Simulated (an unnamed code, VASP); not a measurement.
## Two plane-wave programs on TiO2

```
Ti O
1.0
     3.36688    0.00000    0.00000
     0.00000    3.36688    0.00000
     0.00000    0.00000    5.20154
Ti O
2 4
Direct
  0.00000 0.00000 0.00000
  0.50000 0.50000 0.50000
  0.00000 0.50000 0.33711
  0.00000 0.50000 0.83711
  0.50000 0.00000 0.66289
  0.50000 0.00000 0.16289
```

Alike in both runs: task relaxation of cell and atoms; functional r2SCAN; k mesh 8 × 8 × 6; occupations gaussian, width 0.02 eV; no spin polarisation.

```csv
,VASP,unnamed code
version,VASP 6.6.1,unnamed code
potentials or method,"VASP PAW PBE potentials, release 64 (Ti_sv, O)","scalar-relativistic, plane waves, PAW"
plane-wave cutoff (eV),600,500
valence electrons in the cell,48,48
```

VASP gave:

```
gap on the k mesh at the Fermi level, each at its own relaxed structure (eV)  : 2.89
relaxed volume (Å³/atom)                                                      : 9.83
relaxed length of the cell vector where the two differ most in proportion (Å) : 5.177
```

Problem. Estimate the unnamed code's values.

Solution. gap on the k mesh at the Fermi level, each at its own relaxed structure (eV): 2.94; relaxed volume (Å³/atom): 9.83; relaxed length of the cell vector where the two differ most in proportion (Å): 5.202.

VASP's potentials were made for PBE, not for r2SCAN.

Run times:

|  | VASP | unnamed code |
| --- | --- | --- |
| wall time | not given | 12 s |
| run on | 1 core | 1 thread |
| processor | Intel Xeon 8259CL | Intel Xeon 6975P-C (Granite Rapids) |
| launch command | `mpirun -np 1 vasp_std > vasp.out` | `dft run input.yaml --threads 1 --pin off --max-ram 2560MiB --backend cpu --events-out ev --progress --plain --runs-dir out` |

Each run was timed once on a shared host, so it is rough. The unnamed code's time covers its whole relaxation, of 2 steps. The unnamed code was a development build.
